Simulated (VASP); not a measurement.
Wanted: the native input for a VASP 6.6.1 run.

```
Task                   : single point
Functional             : PBE
Potentials or basis    : VASP PAW PBE potentials, release 64 (Li_sv, Al, O)
Cutoff                 : 750 eV
k mesh                 : 6 × 6 × 5
Occupations            : gaussian, width 0.2 eV
Spin                   : no spin polarisation
Dipole correction      : no
Further INCAR settings : ALGO = Normal; EDIFF = 1e-06; NBANDS = 16
```

The structure of Li2AlO lies in POSCAR:

```
Li2AlO
1.0
    3.5362948920      0.0000000000      0.0000000000
    0.0000000000      3.5362948920      0.0000000000
    0.0000000000      0.0000000000      3.8708977675
Li Al O
2 1 1
Direct
    0.5000000000      0.0000000000      0.5000000000
    0.0000000000      0.5000000000      0.5000000000
    0.0000000000      0.0000000000      0.0000000000
    0.5000000000      0.5000000000      0.0000000000
```

The cell was generated, and may not be a known phase.

One way to write it, as run:

INCAR

```
SYSTEM = Li2AlO
PREC     = Accurate       ! precision mode
ENCUT    = 750            ! plane-wave cutoff, eV
EDIFF    = 1E-6           ! SCF threshold, eV
ISMEAR   = 0              ! smearing method
SIGMA    = 0.2            ! smearing width, eV
LREAL    = .FALSE.        ! projectors in reciprocal space
LASPH    = .TRUE.         ! aspherical terms in the spheres
NELM     = 120            ! most SCF steps
ALGO     = Normal         ! electronic algorithm
ISIF     = 2              ! what is computed and relaxed
LWAVE    = .FALSE.        ! write WAVECAR
LCHARG   = .FALSE.        ! write CHGCAR
GGA      = PE             ! functional
NBANDS   = 16             ! bands
GGA_COMPAT= .FALSE.
```

KPOINTS

```
Automatic mesh
0
G
  6 6 5
  0 0 0
```

Potentials or basis: VASP PAW PBE potentials, release 64 (Li_sv, Al, O).

Command:

```console
$ cat potpaw_PBE.64/Li_sv/POTCAR potpaw_PBE.64/Al/POTCAR potpaw_PBE.64/O/POTCAR > POTCAR
$ mpirun -np 1 vasp_std > vasp.out
```

It gave:

```yaml
Pressure: -0.4 GPa
Band_gap_on_the_k_mesh: zero (an odd number of electrons rules out a gap without spin polarisation)
```

Run time: 25 s on 1 thread of Intel Xeon 8481C (shared host), peak memory 0.2 GiB.
